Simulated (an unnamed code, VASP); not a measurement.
## MgSe: VASP beside the unnamed code

The input INCAR:

```
  AGGAC = 1.0
  AGGAX = 1.0
  ALDAC = 0.0
  ALDAX = 1.0
  ALGO = Normal
  EDIFF = 1E-6
  ENCUT = 600
  GGA = B5
  GGA_COMPAT = F
  ISIF = 2
  ISMEAR = -1
  LASPH = T
  LCHARG = T
  LORBIT = 11
  LORBMOM = T
  LREAL = F
  LSORBIT = T
  LVHAR = T
  LWAVE = F
  MAGMOM = 0 0 0 0 0 0
  NBANDS = 20
  NELM = 200
  PREC = Accurate
  SIGMA = 0.1
```

KPOINTS

```
k-points
0
Gamma
  8 8 8
```

The input POSCAR:

```
MgSe
1.0
    0.0000000000      2.7255000000      2.7255000000
    2.7255000000      0.0000000000      2.7255000000
    2.7255000000      2.7255000000      0.0000000000
Se Mg
1 1
Direct
    0.5000000000      0.5000000000      0.5000000000
    0.0000000000      0.0000000000      0.0000000000
```

The input input.yaml:

```yaml
crystal:
  lattice: { a: 5.451, b: 5.451, c: 5.451, alpha: 90.0, beta: 90.0, gamma: 90.0 }
  space_group: 225
  reduce_to_primitive: true
  atoms:
    - { symbol: Se, wyckoff: "4b", position: [0.5, 0.0, 0.0] }
    - { symbol: Mg, wyckoff: "4a", position: [0.0, 0.0, 0.0] }
hamiltonian:
  xc: blyp
  pseudopotentials: { kind: nc_fr, accuracy: stringent }
magnetization:
  noncollinear: true
  spin_orbit: true
kpoints:
  mp_grid: { grid: [8, 8, 8] }
scf:
  occupations: { method: fermi_dirac, width: 0.1 }
output:
  forces: true
  stress: true
  eigenvalues: true
  bader: false
  populations: intrinsic
```

Alike in both runs: functional BLYP; k mesh 8 × 8 × 8; occupations fermi-dirac, width 0.1 eV; non-collinear spin, spin-orbit coupling.

|  | VASP | unnamed code |
| --- | --- | --- |
| version | VASP 6.6.1 | unnamed code |
| potentials or method | VASP PAW PBE potentials, release 64 (Se, Mg) | PseudoDojo stringent (PBE files) |
| plane-wave cutoff (eV) | 600 | 1415 |
| valence electrons in the cell | 8 | 34 |
| task | single point | atomic charges |

|  | VASP | unnamed code | unnamed code less VASP |
| --- | --- | --- | --- |
| pressure (GPa) | 4.5 | 4.4 | -0.11 |

VASP's potentials were made for PBE, not for BLYP. VASP's potentials hold 8 valence electrons a cell and the unnamed code's 34, so a difference there can come from the potentials and not from the codes.

Noted on the unnamed code's run: the potentials were made for another functional, which shifts forces and pressure.

Run times:

|  | VASP | unnamed code |
| --- | --- | --- |
| wall time | not given | 42 s |
| run on | 1 core | 1 thread |
| processor | Intel Xeon 8259CL | Arm Neoverse V1 |
| launch command | `mpirun -np 1 vasp_ncl > vasp.out` | `dft run input.yaml --threads 1 --pin off --max-ram 2560MiB --backend cpu --events-out ev --progress --plain --runs-dir out` |

Each time is that of a single run on a host shared with other jobs, which can slow it. A run may also have computed things that aren't shown. The unnamed code was a development build.
